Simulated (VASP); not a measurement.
Runs of VASP 6.6.1 on SnSe2. The structure is that of space group P-3m1 (No. 164), or close to it. The cells are those of the table. 

```csv
cell,gap on the mesh (eV),pressure (GPa),largest force (eV/Å)
"a = 3.984, b = 3.984, c = 4.712 Å, angles 90.0, 90.0, 120.0°, 3 atoms",none,15.0,2.17
"a = 3.936, b = 3.936, c = 5.036 Å, angles 90.0, 90.0, 120.0°, 3 atoms",none,10.9,1.83
"a = 3.888, b = 3.888, c = 5.036 Å, angles 90.0, 90.0, 120.0°, 3 atoms",none,(b),2.05
"a = 3.888, b = 3.888, c = 5.361 Å, angles 90.0, 90.0, 120.0°, 3 atoms",none,7.4,1.34
"a = 4.032, b = 4.032, c = 5.361 Å, angles 90.0, 90.0, 120.0°, 3 atoms",none,(a),0.82
```

Alike in all rows: task single point; level PBE+D3(BJ); potentials or basis VASP PAW PBE potentials, release 64 (Sn_d, Se); no spin polarisation; k mesh 12 × 12 × 6; cutoff (eV) 500; smearing gaussian 0.03 eV.

Task: Estimate the missing entries.

Result: (a) 1.1; (b) 14.0.

Caveats: semilocal functionals underestimate gaps, and a narrow one can read as zero; spin-orbit coupling is left out, which moves the levels of the heavy elements; forces of over 1 eV/Å act on the atoms, so gaps and moduli don't describe the material at rest (at least some runs); the cell stands under pressure (at least some runs); the stress differs along the axes, from 9 to 15 GPa (at least some runs); the stress differs along the axes, from 12 to 18 GPa (at least some runs); the stress differs along the axes, from 6 to 11 GPa (at least some runs).

A k mesh can miss the band edges, and the runs leave out spin-orbit coupling on Se, Sn.

A gap of «none» marks levels without a gap at the run's occupations.

Cost: 5 timed runs behind this (PBE+D3(BJ) single point; inputs of 3 atoms) took 2 to 2.7 min of wall time each (median 2.1 min), on one MPI rank of Intel Xeon Platinum 8375C (Ice Lake). Launch command: `mpirun -np 1 vasp_std > vasp.out`. The hosts were shared with other jobs.
